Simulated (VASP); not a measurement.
# WS2 in VASP: notebook

WS2 is run at these levels: PBE+D3(BJ); tasks: single point.

Program: VASP 6.6.1. These are calculated values, not measurements. Logs are shortened: lines on timing, memory, paths and dates and some standing lists are left out, and cuts for length are marked.

### 1 The cell of the first run

The cell holds a slab with vacuum, 3 atoms: a = 3.160 Å, b = 3.160 Å, c = 32.291 Å, α = 90.00°, β = 90.00°, γ = 120.00°.

### 2 Single point, PBE+D3(BJ)

File INCAR:

```
SYSTEM = WS2
  ALGO = Normal
  DIPOL = 0.5 0.5 0.500
  EDIFF = 1E-7
  ENCUT = 520
  GGA = PE
  IDIPOL = 3
  ISIF = 2
  ISMEAR = 0
  IVDW = 12
  LASPH = .TRUE.
  LCHARG = .FALSE.
  LDIPOL = .TRUE.
  LREAL = .FALSE.
  LWAVE = .FALSE.
  NBANDS = 20
  NELM = 80
  PREC = Accurate
  SIGMA = 0.02
```

File KPOINTS:

```
k-points
0
G
  12 12 1
  0 0 0
```

File POSCAR:

```
WS2
1.0
    3.1600000000      0.0000000000      0.0000000000
   -1.5800000000      2.7366402760      0.0000000000
    0.0000000000      0.0000000000     32.2910878415
S W
2 1
Direct
    0.3333333333      0.6666666667      0.4512000864
    0.3333333333      0.6666666667      0.5488121587
    0.6666666667      0.3333333333      0.5000061202
```

Potentials or basis: VASP PAW PBE potentials, release 64 (S, W_sv).

The run is started by

```bash
> cat potpaw_PBE.64/S/POTCAR potpaw_PBE.64/W_sv/POTCAR > POTCAR
> mpirun -np 1 vasp_std > vasp.out
```

OUTCAR:

```text
SYSTEM = WS2
   EDIFF = 1E-7
   ENCUT = 520
   GGA = PE
   ISIF = 2
   ISMEAR = 0
   IVDW = 12
   LASPH = .TRUE.
   LREAL = .FALSE.
   NELM = 80
   PREC = Accurate
 IVDW          = 12

 ion  position               nearest neighbor table
   1  0.333  0.667  0.451-   3 2.41   3 2.41   3 2.41
   2  0.333  0.667  0.549-   3 2.41   3 2.41   3 2.41
   3  0.667  0.333  0.500-   1 2.41   1 2.41   1 2.41   2 2.41   2 2.41   2 2.41

  LATTYP: Found a hexagonal cell.
 ALAT       =     3.1600000000
 C/A-ratio  =    10.2186986840

  Lattice vectors:

 A1 = (   3.1600000000,   0.0000000000,   0.0000000000)
 A2 = (  -1.5800000000,   2.7366402760,   0.0000000000)
 A3 = (   0.0000000000,   0.0000000000,  32.2910878415)

Analysis of symmetry for initial positions (statically):
=====================================================================
 Subroutine PRICEL returns:
 Original cell was already a primitive cell.

 Routine SETGRP: Setting up the symmetry group for a
 hexagonal supercell.

 Subroutine GETGRP returns: Found 12 space group operations
 (whereof  6 operations were pure point group operations)
 out of a pool of 24 trial point group operations.

The static configuration has the point symmetry C_3v.
 The point group associated with its full space group is D_3h.

Analysis of symmetry for dynamics (positions and initial velocities):
=====================================================================
 Subroutine PRICEL returns:
 Original cell was already a primitive cell.

 Routine SETGRP: Setting up the symmetry group for a
 hexagonal supercell.

 Subroutine GETGRP returns: Found 12 space group operations
 (whereof  6 operations were pure point group operations)
 out of a pool of 24 trial point group operations.

The dynamic configuration has the point symmetry C_3v.
 The point group associated with its full space group is D_3h.

 Subroutine INISYM returns: Found 12 space group operations
 (whereof  6 operations are pure point group operations),
 and found     1 'primitive' translations

----------------------------------------------------------------------------------------

                                     Primitive cell

  volume of cell :     279.2463

  direct lattice vectors                    reciprocal lattice vectors
     3.160000000  0.000000000  0.000000000     0.316455696  0.182705781  0.000000000
    -1.580000000  2.736640276  0.000000000     0.000000000  0.365411563  0.000000000
     0.000000000  0.000000000 32.291087842     0.000000000  0.000000000  0.030968297

  length of vectors
     3.160000000  3.160000000 32.291087842     0.365411563  0.365411563  0.030968297

  position of ions in fractional coordinates (direct lattice)
     0.333333333  0.666666667  0.451200086
     0.333333333  0.666666667  0.548812159
     0.666666667  0.333333333  0.500006120

  ion indices of the primitive-cell ions
   primitive index   ion index
                 1           1
                 2           2
                 3           3

----------------------------------------------------------------------------------------

 KPOINTS: k-points

Automatic generation of k-mesh.
 Grid dimensions read from file:
 generate k-points for:   12   12    1

 Generating k-lattice:

  Cartesian coordinates                     Fractional coordinates (reciprocal lattice)
     0.026371308  0.015225482  0.000000000     0.083333333  0.000000000  0.000000000
     0.000000000  0.030450964  0.000000000     0.000000000  0.083333333  0.000000000
     0.000000000  0.000000000  0.030968297     0.000000000  0.000000000  1.000000000

  Length of vectors
     0.030450964  0.030450964  0.030968297

  Shift w.r.t. Gamma in fractional coordinates (k-lattice)
     0.000000000  0.000000000  0.000000000

 Subroutine IBZKPT returns following result:
 ===========================================

 Found     19 irreducible k-points:

 Following reciprocal coordinates:
            Coordinates               Weight
  0.000000  0.000000  0.000000      1.000000
  0.083333  0.000000  0.000000      6.000000
  0.166667 -0.000000  0.000000      6.000000
  0.250000 -0.000000  0.000000      6.000000
  0.333333  0.000000  0.000000      6.000000
  0.416667  0.000000  0.000000      6.000000
[... 11 lines left out ...]
  0.333333  0.250000  0.000000     12.000000
  0.333333  0.333333  0.000000      2.000000
   k-points           NKPTS =     19   k-points in BZ     NKDIM =     19   number of bands    NBANDS=     20
   number of dos      NEDOS =    301   number of ions     NIONS =      3
   total plane-waves  NPLWV = 138240
   dimension x,y,z NGX =    24 NGY =   24 NGZ =  240
   dimension x,y,z NGXF=    48 NGYF=   48 NGZF=  480
   ions per type =               2   1
   NGX,Y,Z   is equivalent  to a cutoff of  12.63, 12.63, 12.36 a.u.
   NGXF,Y,Z  is equivalent  to a cutoff of  25.25, 25.25, 24.71 a.u.
 SYSTEM =  WS2
   PREC   = accura    normal or accurate (medium, high low for compatibility)
   ISTART =      0    job   : 0-new  1-cont  2-samecut
   ICHARG =      2    charge: 1-file 2-atom 10-const
   ISPIN  =      1    spin polarized calculation?
   LNONCOLLINEAR =      F non collinear calculations
   LSORBIT =      F    spin-orbit coupling
   LASPH  =      T    aspherical Exc in radial PAW
   ENCUT  =  520.0 eV  38.22 Ry    6.18 a.u.   5.88  5.88 60.04*2*pi/ulx,y,z
   NELM   =     80;   NELMIN=  2; NELMDL= -5     # of ELM steps
   EDIFF  = 0.1E-06   stopping-criterion for ELM
   LREAL  =      F    real-space projection
   EDIFFG = 0.1E-05   stopping-criterion for IOM
   NSW    =      0    number of steps for IOM
   IBRION =     -1    ionic relax: 0-MD 1-quasi-New 2-CG
   NFREE  =      0    steps in history (QN), initial steepest desc. (CG)
   ISIF   =      2    stress and relaxation
   ISYM   =      2    0-nonsym 1-usesym 2-fastsym
   POTIM  = 0.5000    time-step for ionic-motion
   TEBEG  =    0.0;   TEEND  =   0.0 temperature during run
   PSTRESS=    0.0 pullay stress
   NELECT =      26.0000    total number of electrons
   NUPDOWN=      -1.0000    fix difference up-down
   EMIN   =  10.00;   EMAX   =-10.00  energy-range for DOS
   EFERMI =   0.00;   METHOD = LEGACY
   ISMEAR =     0;   SIGMA  =   0.02  broadening in eV -4-tet -1-fermi 0-gaus
   EFERMI_NEDOS =   21; number of points for ismear=-14 and -15
   IALGO  =     38    algorithm
   IMIX   =      4    mixing-type and parameters
     AMIX     =   0.40;   BMIX     =  1.00
     AMIX_MAG =   1.60;   BMIX_MAG =  1.00
  volume/ion in A,a.u.               =      93.08       628.15
  Fermi-wavevector in a.u.,A,eV,Ry     =   0.741999  1.402175  7.490862  0.550563
  Thomas-Fermi vector in A             =   1.836774
   LORBIT       =      0    0 simple, 1 ext, 2 COOP (PROOUT), +10 PAW based schemes
   GGA     = PE    functional components
   LHFCALC =     F    Hartree Fock is set to
   AEXX    =    0.0000 exact exchange contribution
   IVDW    =    12    specifies the selected vdW correction
   LEPSILON=     F    determine dielectric tensor
   LRPA    =     F    only Hartree local field effects (RPA)
 non-spin polarized calculation
 Gauss-broadening in eV      SIGMA  =   0.02
  energy-cutoff  :      520.00
  volume of cell :      279.25
 maximum number of plane-waves:      7556
 NGX is ok and might be reduce to    24

 dipolmoment           0.000000      0.000000      0.000000 electrons x Angstroem

 number of electron      25.9999999 magnetization

 dipolmoment           0.000000      0.000000     -0.000001 electrons x Angstroem

 Free energy of the ion-electron system (eV)
  ---------------------------------------------------
  ext. energy  EPLUGINS =         0.00000000
  ---------------------------------------------------
  free energy    TOTEN  =       -23.66570261 eV

  energy without entropy =      -23.66570261  energy(sigma->0) =      -23.66570261

 E-fermi :  -3.1382     XC(G=0):  -2.4266

 val. band max:       -3.2714501247   @ k =   0.3333   0.3333   0.0000
 cond. band min:      -1.3501638794   @ k =   0.3333   0.3333   0.0000
 fundamental gap:      1.9212862453
 Fermi energy:        -3.1382228554

 k-point     1 :       0.0000    0.0000    0.0000
  band No.  band energies     occupation
      1     -77.2800      2.00000
      2     -41.5308      2.00000
      3     -41.3576      2.00000
      4     -41.3576      2.00000
      5     -18.0921      2.00000
      6     -16.4685      2.00000
[... 12 lines left out ...]
     19       2.0163      0.00000
     20       2.3429      0.00000

 k-point     2 :       0.0833    0.0000    0.0000
  band No.  band energies     occupation
      1     -77.2787      2.00000
      2     -41.5264      2.00000
      3     -41.3821      2.00000
      4     -41.3633      2.00000
      5     -17.9748      2.00000
      6     -16.4243      2.00000
[... 12 lines left out ...]
     19       2.1571      0.00000
     20       2.5570      0.00000

 k-point     3 :       0.1667   -0.0000    0.0000
  band No.  band energies     occupation
      1     -77.2753      2.00000
      2     -41.5143      2.00000
      3     -41.4485      2.00000
      4     -41.3788      2.00000
      5     -17.6404      2.00000
      6     -16.2989      2.00000
[... 12 lines left out ...]
     19       2.5655      0.00000
     20       2.9923      0.00000

 k-point     4 :       0.2500   -0.0000    0.0000
  band No.  band energies     occupation
      1     -77.2707      2.00000
      2     -41.5379      2.00000
      3     -41.4978      2.00000
      4     -41.3998      2.00000
      5     -17.1427      2.00000
      6     -16.1141      2.00000
[... 314 lines left out ...]
 k-point    18 :       0.3333    0.2500    0.0000
  band No.  band energies     occupation
      1     -77.2598      2.00000
      2     -41.6517      2.00000
      3     -41.5453      2.00000
      4     -41.4587      2.00000
      5     -15.6697      2.00000
      6     -15.5512      2.00000
[... 12 lines left out ...]
     19       4.5056      0.00000
     20       5.8544      0.00000

 k-point    19 :       0.3333    0.3333    0.0000
  band No.  band energies     occupation
      1     -77.2591      2.00000
      2     -41.6231      2.00000
      3     -41.5888      2.00000
      4     -41.4565      2.00000
      5     -15.5731      2.00000
      6     -15.5069      2.00000
[... 12 lines left out ...]
     19       3.8851      0.00000
     20       6.0644      0.00000

------------------------ aborting loop because EDIFF is reached ----------------------------------------

 vacuum level on the upper side and lower side of the slab       (xc-potential included)        -0.008        -0.008

 Edisp (eV)   -0.92941

 E8    (eV) :    -0.4182

  FORCE on cell =-STRESS in cart. coord.  units (eV):
  Direction    XX          YY          ZZ          XY          YZ          ZX
  --------------------------------------------------------------------------------------
  -------------------------------------------------------------------------------------
  Total      -0.02976    -0.02976    -0.02571     0.00000     0.00000     0.00000
  in kB      -0.17072    -0.17072    -0.14749     0.00000     0.00000     0.00000
  external pressure =       -0.16 kB  Pullay stress =        0.00 kB

 VOLUME and BASIS-vectors are now :
 -----------------------------------------------------------------------------
  energy-cutoff  :      520.00
  volume of cell :      279.25
      direct lattice vectors                 reciprocal lattice vectors
     3.160000000  0.000000000  0.000000000     0.316455696  0.182705781  0.000000000
    -1.580000000  2.736640276  0.000000000     0.000000000  0.365411563  0.000000000
     0.000000000  0.000000000 32.291087842     0.000000000  0.000000000  0.030968297

 POSITION                                       TOTAL-FORCE (eV/Angst)
 -----------------------------------------------------------------------------------
     -0.00000      1.82443     14.56974         0.000000      0.000000     -0.000702
     -0.00000      1.82443     17.72174         0.000000      0.000000      0.000702
      1.58000      0.91221     16.14574        -0.000000     -0.000000      0.000000
 -----------------------------------------------------------------------------------
    total drift:                                0.000000     -0.000000     -0.000154

  FREE ENERGIE OF THE ION-ELECTRON SYSTEM (eV)
  ---------------------------------------------------
  free  energy   TOTEN  =       -24.5951151057 eV

  energy  without entropy=      -24.5951151057  energy(sigma->0) =      -24.59511511

 vacuum level on the upper side and lower side of the slab         2.375         2.375
```

Run time: 2.7 min. Hardware: 1 thread of AMD EPYC 7R13 (Zen 3), shared host; peak memory 0.39 GiB.

Results:

| Property | Result |
| --- | --- |
| Free energy | -24.5951 eV |
| Band gap on the k mesh | 1.92 eV |
| Dispersion energy per atom | -0.310 eV |

Caveat: spin-orbit coupling is left out, which moves the levels of the heavy elements.

(Part 1 of 2 ends here.)
